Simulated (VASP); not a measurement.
# Ga3HN3 in VASP: notebook

Ga3HN3 is run at these levels: PBE; tasks: single point.

All numbers are computed with VASP 6.6.1; they aren't measurements. Logs are shortened: lines on timing, memory, paths and dates and some standing lists are left out, and cuts for length are marked.

## Step 1: The cell of the first run

The cell holds a slab with vacuum, 7 atoms: a = 3.217 Å, b = 3.217 Å, c = 21.220 Å, α = 90.00°, β = 90.00°, γ = 90.00°.

## Step 2: Single point, PBE, collinear spin

INCAR reads:

```
SYSTEM = Ga3HN3
PREC = Accurate
ENCUT = 520
EDIFF = 1E-6
ISMEAR = 0
SIGMA = 0.05
LREAL = .FALSE.
LASPH = .TRUE.
NELM = 200
ALGO = Normal
ISIF = 2
LWAVE = .FALSE.
LCHARG = .TRUE.
ISPIN = 2
MAGMOM = 0 0 0 0 0 0 1
LORBIT = 11
LDIPOL = .TRUE.
IDIPOL = 3
DIPOL = 0.5 0.5 0.351
GGA = PE
LELF = .TRUE.
LVHAR = .TRUE.
LVACPOTAV = .TRUE.
NBANDS = 40
GGA_COMPAT = .FALSE.
NELMDL = -8
```

KPOINTS reads:

```
Automatic mesh
0
G
  8 8 1
  0 0 0
```

POSCAR reads:

```
Ga3HN3
1.0
    3.2165072845      0.0000000000      0.0000000000
    0.0000000000      3.2165072845      0.0000000000
    0.0000000000      0.0000000000     21.2198073008
N Ga H
3 3 1
Direct
    0.0000000000      0.5000000000      0.1885031256
    0.5000000000      0.0000000000      0.2956866679
    0.0000000000      0.5000000000      0.4029970648
    0.5000000000      0.5000000000      0.2420948967
    0.0000000000      0.0000000000      0.3470972837
    0.5000000000      0.5000000000      0.4580535140
    0.7500000000      0.6250000000      0.5208483040
```

Potentials or basis: VASP PAW PBE potentials, release 64 (N, Ga_d, H).

The run is started by

```bash
cat potpaw_PBE.64/N/POTCAR potpaw_PBE.64/Ga_d/POTCAR potpaw_PBE.64/H/POTCAR > POTCAR
mpirun -np 1 vasp_std > vasp.out
```

OUTCAR:

```text
SYSTEM = Ga3HN3
   PREC = Accurate
   ENCUT = 520
   EDIFF = 1E-6
   ISMEAR = 0
   LREAL = .FALSE.
   LASPH = .TRUE.
   NELM = 200
   ISIF = 2
   ISPIN = 2
   LORBIT = 11
   GGA = PE
   NELMDL = -8

 ion  position               nearest neighbor table
   1  0.000  0.500  0.189-   4 1.97   4 1.97
   2  0.500  0.000  0.296-   5 1.94   5 1.94   4 1.97   4 1.97
   3  0.000  0.500  0.403-   6 1.99   6 1.99   5 2.00   5 2.00
   4  0.500  0.500  0.242-   1 1.97   1 1.97   2 1.97   2 1.97
   5  0.000  0.000  0.347-   2 1.94   2 1.94   3 2.00   3 2.00
   6  0.500  0.500  0.458-   7 1.61   3 1.99   3 1.99
   7  0.750  0.625  0.521-   6 1.61

  LATTYP: Found a simple tetragonal cell.
 ALAT       =     3.2165072845
 C/A-ratio  =     6.5971581669

  Lattice vectors:

 A1 = (   3.2165072845,   0.0000000000,   0.0000000000)
 A2 = (   0.0000000000,   3.2165072845,   0.0000000000)
 A3 = (   0.0000000000,   0.0000000000,  21.2198073008)

Analysis of symmetry for initial positions (statically):
=====================================================================
 Subroutine PRICEL returns:
 Original cell was already a primitive cell.

 Routine SETGRP: Setting up the symmetry group for a
 simple tetragonal supercell.

 Subroutine GETGRP returns: Found  1 space group operations
 (whereof  1 operations were pure point group operations)
 out of a pool of 16 trial point group operations.

The static configuration has the point symmetry C_1 .

Analysis of symmetry for dynamics (positions and initial velocities):
=====================================================================
 Subroutine PRICEL returns:
 Original cell was already a primitive cell.

 Routine SETGRP: Setting up the symmetry group for a
 simple tetragonal supercell.

 Subroutine GETGRP returns: Found  1 space group operations
 (whereof  1 operations were pure point group operations)
 out of a pool of 16 trial point group operations.

The dynamic configuration has the point symmetry C_1 .

Analysis of structural, dynamic, and magnetic symmetry:
=====================================================================
 Subroutine PRICEL returns:
 Original cell was already a primitive cell.

 Routine SETGRP: Setting up the symmetry group for a
 simple tetragonal supercell.

 Subroutine GETGRP returns: Found  1 space group operations
 (whereof  1 operations were pure point group operations)
 out of a pool of 16 trial point group operations.

The overall configuration has the point symmetry C_1 .

 Subroutine INISYM returns: Found  1 space group operations
 (whereof  1 operations are pure point group operations),
 and found     1 'primitive' translations

----------------------------------------------------------------------------------------

                                     Primitive cell

  volume of cell :     219.5384

  direct lattice vectors                    reciprocal lattice vectors
     3.216507285  0.000000000  0.000000000     0.310896234  0.000000000  0.000000000
     0.000000000  3.216507285  0.000000000     0.000000000  0.310896234  0.000000000
     0.000000000  0.000000000 21.219807301     0.000000000  0.000000000  0.047125781

  length of vectors
     3.216507285  3.216507285 21.219807301     0.310896234  0.310896234  0.047125781

  position of ions in fractional coordinates (direct lattice)
     0.000000000  0.500000000  0.188503126
     0.500000000  0.000000000  0.295686668
     0.000000000  0.500000000  0.402997065
     0.500000000  0.500000000  0.242094897
     0.000000000  0.000000000  0.347097284
     0.500000000  0.500000000  0.458053514
     0.750000000  0.625000000  0.520848304

  ion indices of the primitive-cell ions
   primitive index   ion index
                 1           1
                 2           2
                 3           3
                 4           4
                 5           5
                 6           6
[... 56 lines left out ...]
   number of dos      NEDOS =    301   number of ions     NIONS =      7
   total plane-waves  NPLWV =  92160
   dimension x,y,z NGX =    24 NGY =   24 NGZ =  160
   dimension x,y,z NGXF=    48 NGYF=   48 NGZF=  320
   ions per type =               3   3   1
   NGX,Y,Z   is equivalent  to a cutoff of  12.40, 12.40, 12.54 a.u.
   NGXF,Y,Z  is equivalent  to a cutoff of  24.81, 24.81, 25.07 a.u.
 SYSTEM =  Ga3HN3
   PREC   = accura    normal or accurate (medium, high low for compatibility)
   ISTART =      0    job   : 0-new  1-cont  2-samecut
   ICHARG =      2    charge: 1-file 2-atom 10-const
   ISPIN  =      2    spin polarized calculation?
   LNONCOLLINEAR =      F non collinear calculations
   LSORBIT =      F    spin-orbit coupling
   LASPH  =      T    aspherical Exc in radial PAW
   ENCUT  =  520.0 eV  38.22 Ry    6.18 a.u.   5.98  5.98 39.45*2*pi/ulx,y,z
   NELM   =    200;   NELMIN=  2; NELMDL= -8     # of ELM steps
   EDIFF  = 0.1E-05   stopping-criterion for ELM
   LREAL  =      F    real-space projection
   EDIFFG = 0.1E-04   stopping-criterion for IOM
   NSW    =      0    number of steps for IOM
   IBRION =     -1    ionic relax: 0-MD 1-quasi-New 2-CG
   NFREE  =      0    steps in history (QN), initial steepest desc. (CG)
   ISIF   =      2    stress and relaxation
   ISYM   =      2    0-nonsym 1-usesym 2-fastsym
   POTIM  = 0.5000    time-step for ionic-motion
   TEBEG  =    0.0;   TEEND  =   0.0 temperature during run
   PSTRESS=    0.0 pullay stress
   NELECT =      55.0000    total number of electrons
   NUPDOWN=      -1.0000    fix difference up-down
   EMIN   =  10.00;   EMAX   =-10.00  energy-range for DOS
   EFERMI =   0.00;   METHOD = LEGACY
   ISMEAR =     0;   SIGMA  =   0.05  broadening in eV -4-tet -1-fermi 0-gaus
   EFERMI_NEDOS =   21; number of points for ismear=-14 and -15
   IALGO  =     38    algorithm
   IMIX   =      4    mixing-type and parameters
     AMIX     =   0.40;   BMIX     =  1.00
     AMIX_MAG =   1.60;   BMIX_MAG =  1.00
  volume/ion in A,a.u.               =      31.36       211.65
  Fermi-wavevector in a.u.,A,eV,Ry     =   1.032030  1.950253 14.491367  1.065085
  Thomas-Fermi vector in A             =   2.166207
   LORBIT       =     11    0 simple, 1 ext, 2 COOP (PROOUT), +10 PAW based schemes
   GGA     = PE    functional components
   LHFCALC =     F    Hartree Fock is set to
   AEXX    =    0.0000 exact exchange contribution
   IVDW    =     0    specifies the selected vdW correction
   LEPSILON=     F    determine dielectric tensor
   LRPA    =     F    only Hartree local field effects (RPA)
 spin polarized calculation
 Gauss-broadening in eV      SIGMA  =   0.05
  energy-cutoff  :      520.00
  volume of cell :      219.54
 maximum number of plane-waves:      5966
   NGX = 11   NGY = 11   NGZ = 79

 dipolmoment           0.000000      0.000000      0.084217 electrons x Angstroem

 number of electron      55.0000025 magnetization       0.0242151

 number of electron      55.0000025 magnetization      -0.0959004

 dipolmoment           0.000000      0.000000     -0.233424 electrons x Angstroem

 Free energy of the ion-electron system (eV)
  ---------------------------------------------------
  ext. energy  EPLUGINS =         0.00000000
  ---------------------------------------------------
  free energy    TOTEN  =       -34.49022564 eV

  energy without entropy =      -34.48534161  energy(sigma->0) =      -34.48778363

 E-fermi :  -2.1157     XC(G=0):  -4.7506

 val. band max:       -2.1172417351   @ k =  -0.3750   0.2500   0.0000
 cond. band min:      -2.1033971682   @ k =   0.2500   0.2500   0.0000
 fundamental gap:      0.0138445670
 Fermi energy:        -2.1157142443

 spin component 1

 k-point     1 :       0.0000    0.0000    0.0000
  band No.  band energies     occupation
      1     -18.8078      1.00000
      2     -18.0477      1.00000
      3     -17.4822      1.00000
      4     -17.4586      1.00000
      5     -17.4483      1.00000
      6     -17.3917      1.00000
[... 997 lines left out ...]
     38       6.4114      0.00000
     39       6.8671      0.00000

 [... further k-points ...]

 spin component 2

 k-point     1 :       0.0000    0.0000    0.0000
  band No.  band energies     occupation
      1     -18.8101      1.00000
      2     -18.0682      1.00000
      3     -17.4815      1.00000
      4     -17.4576      1.00000
      5     -17.4476      1.00000
      6     -17.3910      1.00000
[... 997 lines left out ...]
     38       6.4345      0.00000
     39       6.8727      0.00000

 [... further k-points ...]

 [bands above 39 left out]

------------------------ aborting loop because EDIFF is reached ----------------------------------------

  FORCE on cell =-STRESS in cart. coord.  units (eV):
  Direction    XX          YY          ZZ          XY          YZ          ZX
  --------------------------------------------------------------------------------------
  -------------------------------------------------------------------------------------
  Total       -2.0231268     -0.4411221     -1.4481692     -0.3370921      0.0856465     -2.3483920
  in kB      -14.7646504     -3.2192810    -10.5686463     -2.4600765      0.6250430    -17.1384155
  external PRESSURE =      -9.5175259 kB  Pullay stress =       0.0000000 kB

 VOLUME and BASIS-vectors are now :
 -----------------------------------------------------------------------------
  energy-cutoff  :      520.00
  volume of cell :      219.54
      direct lattice vectors                 reciprocal lattice vectors
     3.216507285  0.000000000  0.000000000     0.310896234  0.000000000  0.000000000
     0.000000000  3.216507285  0.000000000     0.000000000  0.310896234  0.000000000
     0.000000000  0.000000000 21.219807301     0.000000000  0.000000000  0.047125781

 POSITION                                       TOTAL-FORCE (eV/Angst)
 -----------------------------------------------------------------------------------
      0.00000      1.60825      4.00000         0.009022     -0.016136      1.534016
      1.60825      0.00000      6.27441         0.043638     -0.023860      1.020140
      0.00000      1.60825      8.55152         0.449162     -0.200627      0.800011
      1.60825      1.60825      5.13721         0.012770      0.012691     -2.376789
      0.00000      0.00000      7.36534         0.112970      0.069365     -0.382769
      1.60825      1.60825      9.71981         0.346170      0.234694     -0.605110
      2.41238      2.01032     11.05230        -0.973732     -0.076127      0.010501
 -----------------------------------------------------------------------------------
    total drift:                                0.000008     -0.000023      0.000141

  FREE ENERGIE OF THE ION-ELECTRON SYSTEM (eV)
  ---------------------------------------------------
  free  energy   TOTEN  =       -34.4902256438 eV

  energy  without entropy=      -34.4853416064  energy(sigma->0) =      -34.48778363

 vacuum level on the upper side and lower side of the slab         2.051         6.134

 total charge

# of ion       s       p       d       tot
------------------------------------------
    1        1.315   2.149   0.000   3.464
    2        1.240   2.483   0.000   3.723
    3        1.243   2.440   0.000   3.683
    4        0.796   0.865  10.145  11.806
    5        0.796   0.849  10.159  11.804
    6        0.859   0.776  10.034  11.670
    7        0.503   0.009   0.000   0.513
--------------------------------------------------
tot          6.752   9.573  30.338  46.662

 magnetization (x)

# of ion       s       p       d       tot
------------------------------------------
    1       -0.005  -0.049   0.000  -0.054
    2       -0.000  -0.021   0.000  -0.021
    3        0.001  -0.000   0.000   0.001
    4       -0.002  -0.003  -0.007  -0.012
    5        0.000  -0.000  -0.000  -0.000
    6        0.001   0.001   0.000   0.003
    7        0.001   0.000   0.000   0.001
--------------------------------------------------
tot         -0.004  -0.072  -0.007  -0.083
```

Run time: 64 min. Hardware: 1 thread of Oxide Virtual Turin-like, shared host; peak memory 0.62 GiB.

Results:

```yaml
Free_energy: -34.4902 eV
Largest_force: 2.377 eV/Å
Net_moment: -0.10 μB per cell
Site_moments: N -0.05, -0.02, +0.00; Ga -0.01, -0.00, +0.00; H +0.00 μB
Valence_electrons_inside_the_program's_atomic_spheres: N 3.46, 3.72, 3.68; Ga 11.81, 11.80, 11.67; H 0.51
```

Forces on the atoms (eV/Å):
```
N    0.009 -0.016  1.534
N    0.044 -0.024  1.020
N    0.449 -0.201  0.800
Ga   0.013  0.013 -2.377
Ga   0.113  0.069 -0.383
Ga   0.346  0.235 -0.605
H   -0.974 -0.076  0.011
```

## Step 3: Single point, PBE, collinear spin

INCAR reads:

```
SYSTEM = Ga3HN3
PREC     = Accurate       ! precision mode
ENCUT    = 520            ! plane-wave cutoff, eV
EDIFF    = 1E-6           ! SCF threshold, eV
ISMEAR   = 0              ! smearing method
SIGMA    = 0.05           ! smearing width, eV
LREAL    = .False.        ! projectors in reciprocal space
LASPH    = .True.         ! aspherical terms in the spheres
NELM     = 200            ! most SCF steps
ALGO     = Normal         ! electronic algorithm
ISIF     = 2              ! what is computed and relaxed
LWAVE    = .False.        ! write WAVECAR
LCHARG   = .True.         ! write CHGCAR
ISPIN    = 2              ! spin polarisation
MAGMOM   = 0 0 0 0 0 0 1  ! initial moments
LORBIT   = 11             ! projections on sites
LDIPOL   = .True.       
IDIPOL   = 3            
DIPOL    = 0.5 0.5 0.348
GGA      = PE             ! functional
LELF     = .True.         ! ELF
LVHAR    = .True.       
LVACPOTAV= .True.       
NBANDS   = 40             ! bands
GGA_COMPAT= .False.      
NELMDL   = -8
```

KPOINTS reads:

```
regular mesh
0
Gamma
  8 8 1
  0 0 0
```

Edit POSCAR of step 2 so:

```diff
@@ -14,2 +14,2 @@
     0.5000000000      0.5000000000      0.4580535140
-    0.7500000000      0.6250000000      0.5208483040
+    0.8750000000      0.8750000000      0.5014956444
```

Potentials or basis: VASP PAW PBE potentials, release 64 (N, Ga_d, H).

The run is started by

```bash
cat potpaw_PBE.64/N/POTCAR potpaw_PBE.64/Ga_d/POTCAR potpaw_PBE.64/H/POTCAR > POTCAR
mpirun -np 1 vasp_std > vasp.out
```

It took 43 min on 1 thread of Oxide Virtual Turin-like, shared host; peak memory 0.62 GiB.

The run converged. Its results:

| Property | Result |
| --- | --- |
| Free energy | -33.9138 eV |
| Largest force | 2.256 eV/Å |
| Net moment | -0.02 μB per cell |
| Site moments | N -0.03, -0.00, +0.00; Ga -0.00, +0.00, +0.01; H +0.00 μB |
| Valence electrons inside the program's atomic spheres | N 3.47, 3.72, 3.69; Ga 11.80, 11.81, 11.54; H 0.45 |

Forces on the atoms (eV/Å):
```
N    0.013 -0.059  1.521
N    0.033 -0.045  0.779
N    0.306 -0.525 -0.126
Ga   0.006  0.037 -2.255
Ga   0.096  0.109 -0.116
Ga   0.821  0.617  0.207
H   -1.274 -0.132 -0.011
```

Levels at points of the mesh, in eV from the Fermi level:
Spin up:
| k point | band 24 | band 25 | band 26 | band 27 | band 28 | band 29 | band 30 | band 31 |
| --- | --- | --- | --- | --- | --- | --- | --- | --- |
| (0.00, 0.00, 0.00) | -2.08 | -1.91 | -0.71 | -0.25 | 0.69 | 1.28 | 2.91 | 3.94 |
| (0.50, 0.00, 0.00) | -2.23 | -1.91 | -1.76 | -0.90 | -0.31 | 1.08 | 4.45 | 4.86 |
| (0.00, 0.50, 0.00) | -2.33 | -1.98 | -0.99 | -0.65 | -0.30 | 0.14 | 3.98 | 4.74 |
| (0.50, 0.50, 0.00) | -3.85 | -2.79 | -2.23 | -1.24 | -0.33 | 0.08 | 0.74 | 3.56 |
Spin down:
```
           k point  band 23  band 24  band 25  band 26  band 27  band 28  band 29  band 30  band 31  band 32
(0.00, 0.00, 0.00)    -2.70    -2.09    -1.90    -0.77    -0.27     0.66     1.26     2.90     3.96     4.16
(0.50, 0.00, 0.00)    -2.84    -2.23    -1.91    -1.77    -0.96    -0.31     1.02     4.45     4.86     5.77
(0.00, 0.50, 0.00)    -2.79    -2.32    -1.98    -1.21    -0.42    -0.32     0.01     3.99     4.71     5.11
(0.50, 0.50, 0.00)    -4.29    -3.86    -2.81    -2.22    -1.32    -0.38     0.11     0.76     3.55     5.23
```
